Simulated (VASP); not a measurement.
# SiC (P6_3mc) in VASP: vibrations by perturbation theory with LDA

Aim: the vibrations by perturbation theory of SiC with LDA.

Program: VASP 6.6.1. These are calculated values, not measurements. Logs are shortened: lines on timing, memory, paths and dates and some standing lists are left out, and cuts for length are marked.

**1. The cell of the first run**

The structure is hexagonal, space group P6_3mc (No. 186). The conventional cell has a = 3.058 Å, b = 3.058 Å, c = 10.012 Å, α = 90.00°, β = 90.00°, γ = 120.00°. Within 2.5 Å of Si (site symmetry 3m) lie 4 C at 1.87 to 1.88 Å. Si (site symmetry 3m) has 4 C at 1.87 to 1.88 Å within 2.5 Å. C (site symmetry 3m) has 4 Si at 1.87 to 1.88 Å within 2.5 Å. Within 2.5 Å of C (site symmetry 3m) lie 4 Si at 1.87 to 1.88 Å.

**2. Vibrations by perturbation theory, LDA**

INCAR reads:

```
ALGO = Normal
EDIFF = 1E-8
ENCUT = 520
IBRION = 8
ISIF = 2
ISMEAR = 0
KPAR = 2
LASPH = True
LCHARG = False
LREAL = False
LWAVE = False
NBANDS = 26
NELM = 60
NSW = 1
PREC = Accurate
SIGMA = 0.05
```

KPOINTS reads:

```
k-points
0
Gamma
  12 12 4
```

POSCAR reads:

```
SiC
1.0
    3.0584677755      0.0000000000      0.0000000000
   -1.5292338877      2.6487107903      0.0000000000
    0.0000000000      0.0000000000     10.0120151167
Si C
4 4
Direct
    0.6666666667      0.3333333333      0.9378428256
    0.3333333333      0.6666666667      0.4378428256
    0.0000000000      0.0000000000      0.6879007609
    0.0000000000      0.0000000000      0.1879007609
    0.6666666667      0.3333333333      0.7498079005
    0.3333333333      0.6666666667      0.2498079005
    0.0000000000      0.0000000000      0.5004475130
    0.0000000000      0.0000000000      0.0004475130
```

Potentials or basis: VASP PAW LDA potentials, release 64 (Si, C).

Started as:

```bash
> cat potpaw_LDA.64/Si/POTCAR potpaw_LDA.64/C/POTCAR > POTCAR
> mpirun -np 2 vasp_std > vasp.out
```

OUTCAR:

```text
EDIFF = 1E-8
   ENCUT = 520
   IBRION = 8
   ISIF = 2
   ISMEAR = 0
   LASPH = True
   LREAL = False
   NELM = 60
   NSW = 1
   PREC = Accurate

 ion  position               nearest neighbor table
   1  0.667  0.333  0.938-   8 1.87   8 1.87   8 1.87   5 1.88   3 3.06   3 3.06   3 3.06   4 3.06
                             4 3.06   4 3.06
   2  0.333  0.667  0.438-   7 1.87   7 1.87   7 1.87   6 1.88   4 3.06   4 3.06   4 3.06   3 3.06
                             3 3.06   3 3.06
   3  0.000  0.000  0.688-   5 1.87   5 1.87   5 1.87   7 1.88   1 3.06   1 3.06   1 3.06   2 3.06
                             2 3.06   2 3.06
   4  0.000  0.000  0.188-   6 1.87   6 1.87   6 1.87   8 1.88   2 3.06   2 3.06   2 3.06   1 3.06
                             1 3.06   1 3.06
   5  0.667  0.333  0.750-   3 1.87   3 1.87   3 1.87   1 1.88
   6  0.333  0.667  0.250-   4 1.87   4 1.87   4 1.87   2 1.88
   7  0.000  0.000  0.500-   2 1.87   2 1.87   2 1.87   3 1.88
   8  0.000  0.000  0.000-   1 1.87   1 1.87   1 1.87   4 1.88

  LATTYP: Found a hexagonal cell.
 ALAT       =     3.0584677755
 C/A-ratio  =     3.2735395144

  Lattice vectors:

 A1 = (   3.0584677755,   0.0000000000,   0.0000000000)
 A2 = (  -1.5292338877,   2.6487107903,   0.0000000000)
 A3 = (   0.0000000000,   0.0000000000,  10.0120151167)

Analysis of symmetry for initial positions (statically):
=====================================================================
 Subroutine PRICEL returns:
 Original cell was already a primitive cell.

 Routine SETGRP: Setting up the symmetry group for a
 hexagonal supercell.

 Subroutine GETGRP returns: Found 12 space group operations
 (whereof  6 operations were pure point group operations)
 out of a pool of 24 trial point group operations.

The static configuration has the point symmetry C_3v.
[... 941 lines left out ...]
 -----------------------------------------------------------------------------
    -4.90395 -0.00000  0.00000
    -0.00000 -4.90395 -0.00000
    -0.00000  0.00000  9.77190

 INTERNAL STRAIN TENSOR FOR ION    8 for displacements in x,y,z  (eV/Angst):
          X           Y           Z          XY          YZ          ZX
  --------------------------------------------------------------------------------
  x     0.00000    -0.00000    -0.00000     7.37351    -0.00000    -5.10699
  y     7.37351    -7.37351     0.00000    -0.00000    -5.26955    -0.00000
  z    -4.90395    -4.90395     9.77190    -0.00000    -0.00000     0.00000

 SECOND DERIVATIVES (NOT SYMMETRIZED)
 ------------------------------------
               1X          1Y          1Z          2X          2Y          2Z          3X          3Y          3Z          4X          4Y          4Z          5X          5Y          5Z          6X          6Y          6Z          7X          7Y          7Z          8X          8Y          8Z
  1X   -20.345570   -0.000000    0.000000   -0.100683   -0.000000    0.000000    0.320931    0.000000    0.000000    0.351939    0.000000   -0.000000    2.120428    0.000000   -0.000000   -0.111314   -0.000000    0.000000    0.233049    0.000000    0.000000   17.531220    0.000000   -0.000000
  1Y    -0.000000  -20.345570    0.000000   -0.000000   -0.100683    0.000000    0.000000    0.320931    0.000000    0.000000    0.351939    0.000000    0.000000    2.120428   -0.000000   -0.000000   -0.111314   -0.000000    0.000000    0.233049    0.000000    0.000000   17.531220    0.000000
  1Z     0.000000    0.000000  -31.102989    0.000000    0.000000    2.338878    0.000000   -0.000000    4.650816    0.000000    0.000000    4.847274   -0.000000    0.000000   11.136048    0.000000    0.000000   -1.670628   -0.000000    0.000000   -2.462232   -0.000000    0.000000   12.262832
  2X    -0.100683   -0.000000    0.000000  -20.345570   -0.000000    0.000000    0.351939    0.000000    0.000000    0.320931    0.000000    0.000000   -0.111314   -0.000000    0.000000    2.120428    0.000000    0.000000   17.531220    0.000000    0.000000    0.233049    0.000000    0.000000
  2Y    -0.000000   -0.100683    0.000000   -0.000000  -20.345570   -0.000000    0.000000    0.351939    0.000000    0.000000    0.320931    0.000000   -0.000000   -0.111314    0.000000    0.000000    2.120428    0.000000    0.000000   17.531220   -0.000000    0.000000    0.233049   -0.000000
  2Z    -0.000000    0.000000    2.338878    0.000000    0.000000  -31.102989   -0.000000    0.000000    4.847274    0.000000    0.000000    4.650816   -0.000000    0.000000   -1.670628    0.000000    0.000000   11.136048    0.000000   -0.000000   12.262832    0.000000    0.000000   -2.462232
  3X     0.319094    0.000000    0.000000    0.349760    0.000000   -0.000000  -20.559541   -0.000000   -0.000000    0.048612    0.000000    0.000000   17.541442    0.000000    0.000000    0.216927    0.000000   -0.000000    2.082211    0.000000   -0.000000    0.001495    0.000000    0.000000
  3Y     0.000000    0.319094    0.000000    0.000000    0.349760    0.000000   -0.000000  -20.559541    0.000000    0.000000    0.048612    0.000000    0.000000   17.541442    0.000000    0.000000    0.216927    0.000000    0.000000    2.082211    0.000000    0.000000    0.001495    0.000000
  3Z     0.000000   -0.000000    4.617848    0.000000   -0.000000    4.881443    0.000000    0.000000  -31.253391    0.000000   -0.000000    2.939462    0.000000    0.000000   11.974766   -0.000000    0.000000   -2.581648    0.000000    0.000000   11.330313    0.000000   -0.000000   -1.908792
  4X     0.349760    0.000000    0.000000    0.319094    0.000000    0.000000    0.048612    0.000000   -0.000000  -20.559541   -0.000000    0.000000    0.216927    0.000000   -0.000000   17.541442    0.000000   -0.000000    0.001495    0.000000    0.000000    2.082211    0.000000    0.000000
  4Y     0.000000    0.349760   -0.000000    0.000000    0.319094   -0.000000    0.000000    0.048612    0.000000   -0.000000  -20.559541    0.000000    0.000000    0.216927    0.000000    0.000000   17.541442   -0.000000    0.000000    0.001495    0.000000    0.000000    2.082211   -0.000000
  4Z     0.000000    0.000000    4.881443   -0.000000    0.000000    4.617848    0.000000    0.000000    2.939462    0.000000    0.000000  -31.253391    0.000000    0.000000   -2.581648   -0.000000    0.000000   11.974766   -0.000000    0.000000   -1.908792   -0.000000    0.000000   11.330313
  5X     2.113720    0.000000    0.000000   -0.118261   -0.000000   -0.000000   17.545964    0.000000    0.000000    0.218767    0.000000   -0.000000  -20.110500   -0.000000    0.000000    0.094918    0.000000    0.000000    0.282482    0.000000   -0.000000   -0.027091   -0.000000    0.000000
  5Y     0.000000    2.113720    0.000000   -0.000000   -0.118261    0.000000    0.000000   17.545964    0.000000    0.000000    0.218767    0.000000   -0.000000  -20.110500    0.000000    0.000000    0.094918    0.000000    0.000000    0.282482   -0.000000   -0.000000   -0.027091   -0.000000
  5Z     0.000000    0.000000   11.150488    0.000000    0.000000   -1.686850    0.000000   -0.000000   12.015679    0.000000    0.000000   -2.617719    0.000000    0.000000  -27.329138    0.000000   -0.000000    2.389576    0.000000   -0.000000    2.965425   -0.000000    0.000000    3.112540
  6X    -0.118261   -0.000000   -0.000000    2.113720    0.000000   -0.000000    0.218767    0.000000    0.000000   17.545964    0.000000    0.000000    0.094918    0.000000    0.000000  -20.110500   -0.000000    0.000000   -0.027091   -0.000000    0.000000    0.282482    0.000000    0.000000
  6Y    -0.000000   -0.118261   -0.000000    0.000000    2.113720    0.000000    0.000000    0.218767   -0.000000    0.000000   17.545964   -0.000000    0.000000    0.094918   -0.000000   -0.000000  -20.110500    0.000000   -0.000000   -0.027091    0.000000    0.000000    0.282482    0.000000
  6Z    -0.000000   -0.000000   -1.686850    0.000000    0.000000   11.150488   -0.000000    0.000000   -2.617719   -0.000000    0.000000   12.015679   -0.000000    0.000000    2.389576   -0.000000   -0.000000  -27.329138    0.000000   -0.000000    3.112540   -0.000000    0.000000    2.965425
  7X     0.239397    0.000000   -0.000000   17.538945    0.000000    0.000000    2.075641    0.000000   -0.000000   -0.005958   -0.000000    0.000000    0.281195    0.000000    0.000000   -0.029143   -0.000000    0.000000  -20.103888   -0.000000    0.000000    0.003810    0.000000    0.000000
  7Y     0.000000    0.239397    0.000000    0.000000   17.538945    0.000000    0.000000    2.075641    0.000000   -0.000000   -0.005958    0.000000    0.000000    0.281195    0.000000   -0.000000   -0.029143    0.000000   -0.000000  -20.103888    0.000000    0.000000    0.003810    0.000000
  7Z     0.000000   -0.000000   -2.468883    0.000000   -0.000000   12.268834    0.000000    0.000000   11.329242    0.000000    0.000000   -1.915547    0.000000    0.000000    2.974022    0.000000    0.000000    3.105535   -0.000000    0.000000  -27.812286    0.000000   -0.000000    2.519082
  8X    17.538945    0.000000   -0.000000    0.239397    0.000000   -0.000000   -0.005958   -0.000000    0.000000    2.075641    0.000000    0.000000   -0.029143   -0.000000    0.000000    0.281195    0.000000    0.000000    0.003810    0.000000    0.000000  -20.103888   -0.000000    0.000000
  8Y     0.000000   17.538945    0.000000    0.000000    0.239397    0.000000   -0.000000   -0.005958    0.000000    0.000000    2.075641   -0.000000   -0.000000   -0.029143   -0.000000    0.000000    0.281195    0.000000    0.000000    0.003810    0.000000   -0.000000  -20.103888   -0.000000
  8Z    -0.000000    0.000000   12.268834    0.000000    0.000000   -2.468883   -0.000000    0.000000   -1.915547    0.000000    0.000000   11.329242    0.000000   -0.000000    3.105535    0.000000    0.000000    2.974022   -0.000000    0.000000    2.519082    0.000000   -0.000000  -27.812286

 Eigenvectors and eigenvalues of the dynamical matrix
 ----------------------------------------------------

   1 f  =   27.667733 THz   173.841491 2PiTHz  922.896220 cm-1   114.424496 meV
             X         Y         Z           dx          dy          dz
      1.529234  0.882904  9.389697     0.000000    0.000000   -0.180092
     -0.000000  1.765807  4.383689     0.000000   -0.000000    0.180092
      0.000000  0.000000  6.887273     0.000000   -0.000000    0.294758
      0.000000  0.000000  1.881265     0.000000    0.000000   -0.294758
      1.529234  0.882904  7.507088    -0.000000   -0.000000   -0.175357
     -0.000000  1.765807  2.501080    -0.000000    0.000000    0.175357
      0.000000  0.000000  5.010488    -0.000000    0.000000   -0.591553
      0.000000  0.000000  0.004481    -0.000000   -0.000000    0.591553
[... 243 lines left out ...]
  24 f/i=    0.001233 THz     0.007750 2PiTHz    0.041145 cm-1     0.005101 meV
             X         Y         Z           dx          dy          dz
      1.529234  0.882904  9.389697    -0.000000    0.000000   -0.418462
     -0.000000  1.765807  4.383689    -0.000000    0.000000   -0.418462
      0.000000  0.000000  6.887273    -0.000000    0.000000   -0.418445
      0.000000  0.000000  1.881265    -0.000000    0.000000   -0.418445
      1.529234  0.882904  7.507088    -0.000000    0.000000   -0.273654
     -0.000000  1.765807  2.501080    -0.000000    0.000000   -0.273654
      0.000000  0.000000  5.010488    -0.000000    0.000000   -0.273690
      0.000000  0.000000  0.004481    -0.000000    0.000000   -0.273690

--------------------------------------------------------------------------------------------------------

 ELASTIC MODULI CONTR FROM IONIC RELAXATION (kBar)
 Direction    XX          YY          ZZ          XY          YZ          ZX
 --------------------------------------------------------------------------------
 XX        -509.7383    283.1493    221.2843     -0.0000      0.0000     -0.0000
 YY         283.1493   -509.7383    221.2843     -0.0000     -0.0000      0.0000
 ZZ         221.2843    221.2843   -433.3607      0.0000      0.0000     -0.0000
 XY          -0.0000     -0.0000      0.0000   -396.4438     -0.0000      0.0000
 YZ           0.0000     -0.0000      0.0000     -0.0000   -113.5729     -0.0000
 ZX          -0.0000      0.0000     -0.0000      0.0000     -0.0000   -121.3038
 --------------------------------------------------------------------------------
```

It took 18 min on 2 MPI ranks of AMD EPYC 9R45 (Zen 5), shared host; peak memory 1.1 GiB.

Results:

- Highest phonon frequency at Γ, LO-TO splitting left out: 923 cm⁻¹

Phonon frequencies in cm⁻¹ (negative: imaginary):
```
              q point                                                                                frequencies
(0.000, 0.000, 0.000)  0 0 0 191 191 199 199 259 259 401 409 607 773 773 781 781 784 789 789 800 800 841 914 923
```
